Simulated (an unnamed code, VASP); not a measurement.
**Cd2S in VASP and in the unnamed code**

```
Cd S
1.0
     0.00000    4.03512    4.03512
     4.03512    0.00000    4.03512
     4.03512    4.03512    0.00000
Cd S
4 2
Cartesian
  3.0263 1.0088 3.0263
  3.0263 3.0263 1.0088
  1.0088 3.0263 3.0263
  1.0088 1.0088 1.0088
  6.0527 6.0527 6.0527
  4.0351 4.0351 4.0351
```

Change from the starting cell: species swapped into the YbFe2 type (Fd-3m, No. 227).

Alike in both runs: functional PBE; k mesh 8 × 8 × 8; occupations gaussian, width 0.02 eV; no spin polarisation.

The unnamed code relaxed the structure, and its values are those at the end. VASP's run is a single point on that final structure, the one shown.

|  | VASP | unnamed code |
| --- | --- | --- |
| version | VASP 6.6.1 | unnamed code |
| potentials or method | VASP PAW PBE potentials, release 64 (Cd, S) | scalar-relativistic, plane waves, PAW |
| plane-wave cutoff (eV) | 520 | 420 |
| valence electrons in the cell | 60 | 92 |

VASP gave:

```
gap on the k mesh at the Fermi level (eV) : 0.35
least direct gap on the mesh (eV)         : 0.60
pressure (GPa)                            : 0.3
```

Task: Estimate the unnamed code's values.

Result: gap on the k mesh at the Fermi level (eV): 0.35; least direct gap on the mesh (eV): 0.61; pressure (GPa): 0.0.

VASP's potentials hold 60 valence electrons a cell and the unnamed code's 92, so a difference there can come from the potentials and not from the codes.

Run times:

- unnamed code: 55 s of wall time on 1 thread of an Arm Neoverse V2, started by `dft run input.yaml --threads 1 --pin off --max-ram 2048MiB --backend cpu --events-out ev --progress --plain --runs-dir out`.

Each run was timed once on a shared host, so it is rough. The unnamed code's time covers its whole relaxation, of 5 steps. The unnamed code was a development build. These times show the scale of the cost.
